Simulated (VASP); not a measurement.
# Ge (I4_1/amd) in VASP: notebook

Ge is run at these levels: r2SCAN; tasks: single point.

Everything below comes from runs of VASP 6.6.1. Logs are shortened: lines on timing, memory, paths and dates and some standing lists are left out, and cuts for length are marked.

## Step 1: The cell of the first run

Symmetry: I4_1/amd, No. 141, tetragonal system. The conventional cell has a = 4.995 Å, b = 4.995 Å, c = 2.879 Å, α = 90.00°, β = 90.00°, γ = 90.00°. Within 3.4 Å of Ge (site symmetry -4m2) lie 10 Ge at 2.60 to 3.30 Å.

## Step 2: Single point, r2SCAN (strain -0.030 along x and y, +0.030 along z)

Input file POSCAR:

```
Ge
1.0
   -2.4972550274      2.4972550274      1.4393350225
    2.4972550274     -2.4972550274      1.4393350225
    2.4972550274      2.4972550274     -1.4393350225
Ge
2
Direct
    0.2500000000      0.7500000000      0.5000000000
    0.5000000000      0.5000000000      0.0000000000
```

Input file INCAR.step1:

```
SYSTEM = Ge
  ALGO = Normal
  EDIFF = 1E-4
  ENCUT = 520
  GGA = PE
  ISMEAR = 0
  LASPH = .TRUE.
  LCHARG = .FALSE.
  LREAL = .FALSE.
  LWAVE = .TRUE.
  NBANDS = 21
  NELM = 60
  PREC = Accurate
  SIGMA = 0.15
```

Input file INCAR.step2:

```
SYSTEM = Ge
  ALGO = Normal
  EDIFF = 1E-7
  ENCUT = 520
  ISIF = 2
  ISMEAR = 0
  ISTART = 1
  LASPH = .TRUE.
  LCHARG = .FALSE.
  LMIXTAU = .TRUE.
  LREAL = .FALSE.
  LWAVE = .FALSE.
  METAGGA = R2SCAN
  NBANDS = 21
  NELM = 60
  PREC = Accurate
  SIGMA = 0.15
```

Input file KPOINTS:

```
k-points
0
G
  20 20 20
  0 0 0
```

Potentials or basis: VASP PAW PBE potentials, release 64 (Ge_d).

Run with:

```console
$ cat potpaw_PBE.64/Ge_d/POTCAR > POTCAR
$ cp INCAR.step1 INCAR
$ mpirun -np 1 vasp_std > vasp.out
$ cp INCAR.step2 INCAR
$ mpirun -np 1 vasp_std > vasp.out
```

OUTCAR:

```text
SYSTEM = Ge
   EDIFF = 1E-7
   ENCUT = 520
   ISIF = 2
   ISMEAR = 0
   ISTART = 1
   LASPH = .TRUE.
   LREAL = .FALSE.
   METAGGA = R2SCAN
   NELM = 60
   PREC = Accurate

 ion  position               nearest neighbor table
   1  0.250  0.750  0.500-   2 2.60   2 2.60   2 2.60   2 2.60
   2  0.500  0.500  0.000-   1 2.60   1 2.60   1 2.60   1 2.60

  LATTYP: Found a body centered tetragonal cell.
 ALAT       =     4.9945100548
 C/A-ratio  =     0.5763668535

  Lattice vectors:

 A1 = (  -2.4972550274,   2.4972550274,   1.4393350225)
 A2 = (   2.4972550274,  -2.4972550274,   1.4393350225)
 A3 = (   2.4972550274,   2.4972550274,  -1.4393350225)

Analysis of symmetry for initial positions (statically):
=====================================================================
 Subroutine PRICEL returns:
 Original cell was already a primitive cell.

 Routine SETGRP: Setting up the symmetry group for a
 body centered tetragonal supercell.

 Subroutine GETGRP returns: Found 16 space group operations
 (whereof  8 operations were pure point group operations)
 out of a pool of 16 trial point group operations.

The static configuration has the point symmetry D_2d.
 The point group associated with its full space group is D_4h.

Analysis of symmetry for dynamics (positions and initial velocities):
=====================================================================
 Subroutine PRICEL returns:
 Original cell was already a primitive cell.

 Routine SETGRP: Setting up the symmetry group for a
 body centered tetragonal supercell.

 Subroutine GETGRP returns: Found 16 space group operations
 (whereof  8 operations were pure point group operations)
 out of a pool of 16 trial point group operations.

The dynamic configuration has the point symmetry D_2d.
 The point group associated with its full space group is D_4h.

 Subroutine INISYM returns: Found 16 space group operations
 (whereof  8 operations are pure point group operations),
 and found     1 'primitive' translations

----------------------------------------------------------------------------------------

                                     Primitive cell

  volume of cell :      35.9044

  direct lattice vectors                    reciprocal lattice vectors
    -2.497255027  2.497255027  1.439335022     0.000000000  0.200219839  0.347382640
     2.497255027 -2.497255027  1.439335022     0.200219839  0.000000000  0.347382640
     2.497255027  2.497255027 -1.439335022     0.200219839  0.200219839  0.000000000

  length of vectors
     3.813692522  3.813692522  3.813692522     0.400952220  0.400952220  0.283153612

  position of ions in fractional coordinates (direct lattice)
     0.250000000  0.750000000  0.500000000
     0.500000000  0.500000000  0.000000000

  ion indices of the primitive-cell ions
   primitive index   ion index
                 1           1
                 2           2

----------------------------------------------------------------------------------------

 KPOINTS: k-points

Automatic generation of k-mesh.
 Grid dimensions read from file:
 generate k-points for:   20   20   20

 Generating k-lattice:

  Cartesian coordinates                     Fractional coordinates (reciprocal lattice)
     0.000000000  0.010010992  0.017369132     0.050000000  0.000000000  0.000000000
     0.010010992  0.000000000  0.017369132     0.000000000  0.050000000  0.000000000
     0.010010992  0.010010992  0.000000000     0.000000000  0.000000000  0.050000000

  Length of vectors
     0.020047611  0.020047611  0.014157681

  Shift w.r.t. Gamma in fractional coordinates (k-lattice)
     0.000000000  0.000000000  0.000000000

 Subroutine IBZKPT returns following result:
 ===========================================

 Found    641 irreducible k-points:

 Following reciprocal coordinates:
            Coordinates               Weight
  0.000000  0.000000  0.000000      1.000000
  0.050000  0.000000 -0.000000      8.000000
  0.100000  0.000000 -0.000000      8.000000
  0.150000  0.000000  0.000000      8.000000
  0.200000  0.000000 -0.000000      8.000000
  0.250000  0.000000 -0.000000      8.000000
[... 16 lines left out ...]
 -0.400000  0.050000  0.000000     16.000000
 -0.350000  0.050000  0.000000     16.000000
 [... further k-points ...]
   k-points           NKPTS =    641   k-points in BZ     NKDIM =    641   number of bands    NBANDS=     21
   number of dos      NEDOS =    301   number of ions     NIONS =      2
   total plane-waves  NPLWV =  21952
   dimension x,y,z NGX =    28 NGY =   28 NGZ =   28
   dimension x,y,z NGXF=    56 NGYF=   56 NGZF=   56
   ions per type =               2
   NGX,Y,Z   is equivalent  to a cutoff of  12.21, 12.21, 12.21 a.u.
   NGXF,Y,Z  is equivalent  to a cutoff of  24.41, 24.41, 24.41 a.u.
 SYSTEM =  Ge
   PREC   = accura    normal or accurate (medium, high low for compatibility)
   ISTART =      1    job   : 0-new  1-cont  2-samecut
   ICHARG =      0    charge: 1-file 2-atom 10-const
   ISPIN  =      1    spin polarized calculation?
   LNONCOLLINEAR =      F non collinear calculations
   LSORBIT =      F    spin-orbit coupling
   LASPH  =      T    aspherical Exc in radial PAW
   ENCUT  =  520.0 eV  38.22 Ry    6.18 a.u.   7.09  7.09  7.09*2*pi/ulx,y,z
   NELM   =     60;   NELMIN=  2; NELMDL=  0     # of ELM steps
   EDIFF  = 0.1E-06   stopping-criterion for ELM
   LREAL  =      F    real-space projection
   EDIFFG = 0.1E-05   stopping-criterion for IOM
   NSW    =      0    number of steps for IOM
   IBRION =     -1    ionic relax: 0-MD 1-quasi-New 2-CG
   NFREE  =      0    steps in history (QN), initial steepest desc. (CG)
   ISIF   =      2    stress and relaxation
   ISYM   =      2    0-nonsym 1-usesym 2-fastsym
   POTIM  = 0.5000    time-step for ionic-motion
   TEBEG  =    0.0;   TEEND  =   0.0 temperature during run
   PSTRESS=    0.0 pullay stress
   NELECT =      28.0000    total number of electrons
   NUPDOWN=      -1.0000    fix difference up-down
   EMIN   =  10.00;   EMAX   =-10.00  energy-range for DOS
   EFERMI =   0.00;   METHOD = LEGACY
   ISMEAR =     0;   SIGMA  =   0.15  broadening in eV -4-tet -1-fermi 0-gaus
   EFERMI_NEDOS =   21; number of points for ismear=-14 and -15
   IALGO  =     38    algorithm
   IMIX   =      4    mixing-type and parameters
     AMIX     =   0.40;   BMIX     =  1.00
     AMIX_MAG =   1.60;   BMIX_MAG =  1.00
  volume/ion in A,a.u.               =      17.95       121.15
  Fermi-wavevector in a.u.,A,eV,Ry     =   1.506879  2.847588 30.894522  2.270683
  Thomas-Fermi vector in A             =   2.617538
   LORBIT       =      0    0 simple, 1 ext, 2 COOP (PROOUT), +10 PAW based schemes
   METAGGA = R2SCAN    functional components
   LHFCALC =     F    Hartree Fock is set to
   AEXX    =    0.0000 exact exchange contribution
   IVDW    =     0    specifies the selected vdW correction
   LEPSILON=     F    determine dielectric tensor
   LRPA    =     F    only Hartree local field effects (RPA)
 non-spin polarized calculation
 Gauss-broadening in eV      SIGMA  =   0.15
  energy-cutoff  :      520.00
  volume of cell :       35.90
 maximum number of plane-waves:      1010
   NGX = 15   NGY = 15   NGZ = 15

 number of electron      27.9999989 magnetization

 Free energy of the ion-electron system (eV)
  ---------------------------------------------------
  ext. energy  EPLUGINS =         0.00000000
  ---------------------------------------------------
  free energy    TOTEN  =       -27.00822209 eV

  energy without entropy =      -27.00062188  energy(sigma->0) =      -27.00442199

 E-fermi :   7.0394     XC(G=0): -12.5588

 val. band max:        7.0330633829   @ k =   0.4000   0.3500   0.0500
 cond. band min:       7.0405121448   @ k =   0.3500   0.0000  -0.0000
 fundamental gap:      0.0074487618
 Fermi energy:         7.0394103833

 k-point     1 :       0.0000    0.0000    0.0000
  band No.  band energies     occupation
      1     -18.5057      2.00000
      2     -18.4125      2.00000
      3     -18.4114      2.00000
      4     -18.3770      2.00000
      5     -18.2939      2.00000
      6     -18.2939      2.00000
[... 13 lines left out ...]
     20      20.0962      0.00000
     21      20.2303      0.00000

 k-point     2 :       0.0500    0.0000   -0.0000
  band No.  band energies     occupation
      1     -18.5046      2.00000
      2     -18.4101      2.00000
      3     -18.4098      2.00000
      4     -18.3739      2.00000
      5     -18.2962      2.00000
      6     -18.2957      2.00000
[... 13 lines left out ...]
     20      19.7968      0.00000
     21      20.4728      0.00000

 k-point     3 :       0.1000    0.0000   -0.0000
  band No.  band energies     occupation
      1     -18.5014      2.00000
      2     -18.4053      2.00000
      3     -18.4034      2.00000
      4     -18.3660      2.00000
      5     -18.3022      2.00000
      6     -18.2983      2.00000
[... 13 lines left out ...]
     20      18.8010      0.00000
     21      19.4943      0.00000

 k-point     4 :       0.1500    0.0000    0.0000
  band No.  band energies     occupation
      1     -18.4960      2.00000
      2     -18.3982      2.00000
      3     -18.3941      2.00000
      4     -18.3566      2.00000
      5     -18.3101      2.00000
      6     -18.2973      2.00000
[... 13 lines left out ...]
     20      17.8450      0.00000
     21      19.0382      0.00000

 k-point     5 :       0.2000    0.0000   -0.0000
  band No.  band energies     occupation
      1     -18.4891      2.00000
      2     -18.3896      2.00000
      3     -18.3849      2.00000
      4     -18.3503      2.00000
      5     -18.3186      2.00000
      6     -18.2903      2.00000
[... 13 lines left out ...]
     20      17.0564      0.00000
     21      19.0534      0.00000
[... 382 lines left out ...]
     20      20.0072      0.00000
     21      20.4682      0.00000

 k-point    22 :      -0.4500    0.0500    0.0000
  band No.  band energies     occupation
      1     -18.4546      2.00000
      2     -18.3905      2.00000
      3     -18.3764      2.00000
      4     -18.3615      2.00000
      5     -18.3156      2.00000
      6     -18.3125      2.00000
[... 13 lines left out ...]
     20      18.8617      0.00000
     21      21.1536      0.00000

 k-point    23 :      -0.4000    0.0500    0.0000
  band No.  band energies     occupation
      1     -18.4604      2.00000
      2     -18.3809      2.00000
      3     -18.3738      2.00000
      4     -18.3652      2.00000
      5     -18.3207      2.00000
      6     -18.3084      2.00000
[... 13 lines left out ...]
     20      17.4501      0.00000
     21      20.4532      0.00000

 k-point    24 :      -0.3500    0.0500    0.0000
  band No.  band energies     occupation
      1     -18.4675      2.00000
      2     -18.3780      2.00000
      3     -18.3695      2.00000
      4     -18.3668      2.00000
      5     -18.3239      2.00000
      6     -18.3033      2.00000
[... 13 lines left out ...]
     20      16.5098      0.00000
     21      19.7816      0.00000

 [... further k-points ...]

------------------------ aborting loop because EDIFF is reached ----------------------------------------

  FORCE on cell =-STRESS in cart. coord.  units (eV):
  Direction    XX          YY          ZZ          XY          YZ          ZX
  --------------------------------------------------------------------------------------
  -------------------------------------------------------------------------------------
  Total        1.0080556      1.0080556      0.3530608      0.0000000      0.0000000      0.0000000
  in kB       44.9828924     44.9828924     15.7547831      0.0000000      0.0000000      0.0000000
  external PRESSURE =      35.2401893 kB  Pullay stress =       0.0000000 kB

 VOLUME and BASIS-vectors are now :
 -----------------------------------------------------------------------------
  energy-cutoff  :      520.00
  volume of cell :       35.90
      direct lattice vectors                 reciprocal lattice vectors
    -2.497255027  2.497255027  1.439335022     0.000000000  0.200219839  0.347382640
     2.497255027 -2.497255027  1.439335022     0.200219839  0.000000000  0.347382640
     2.497255027  2.497255027 -1.439335022     0.200219839  0.200219839  0.000000000

 POSITION                                       TOTAL-FORCE (eV/Angst)
 -----------------------------------------------------------------------------------
      2.49726     -0.00000      0.71967        -0.000000      0.000000      0.000000
      0.00000      0.00000      1.43934         0.000000     -0.000000     -0.000000
 -----------------------------------------------------------------------------------
    total drift:                                0.000000     -0.000000      0.000000

  FREE ENERGIE OF THE ION-ELECTRON SYSTEM (eV)
  ---------------------------------------------------
  free  energy   TOTEN  =       -27.0082220859 eV

  energy  without entropy=      -27.0006218844  energy(sigma->0) =      -27.00442199
```

Wall time 15 min (1 thread of Intel Xeon 6975P-C (Granite Rapids), shared host); peak memory 0.47 GiB.

Results:

```yaml
Free_energy: -27.0082 eV
Pressure: 3.5 GPa
Band_gap_on_the_k_mesh: zero (bands 14 and 15 overlap by 6.16 eV)
```

Levels at points of the mesh, in eV from the Fermi level:
```
           k point  band 11  band 12  band 13  band 14  band 15  band 16  band 17  band 18
(0.00, 0.00, 0.00)   -14.23    -3.21    -2.35    -2.35     3.94     7.73     7.91     8.68
(0.50, 0.00, 0.00)    -8.95    -7.06    -2.53    -2.03    -1.88     2.65     4.00     6.23
(0.50, 0.50, 0.00)   -11.13   -11.13     0.89     0.89     2.90     2.90     7.06     7.06
(0.50, 0.50, 0.50)    -9.05    -9.05    -6.32    -6.32     5.28     5.28    12.84    12.84
```

Caveat: the cell differs from its parent crystal (strain -0.030 along x and y, +0.030 along z); the cell stands under pressure; the PAW data sets were made with another functional, which shifts forces and pressure a little.

(Part 1 of 2 ends here.)
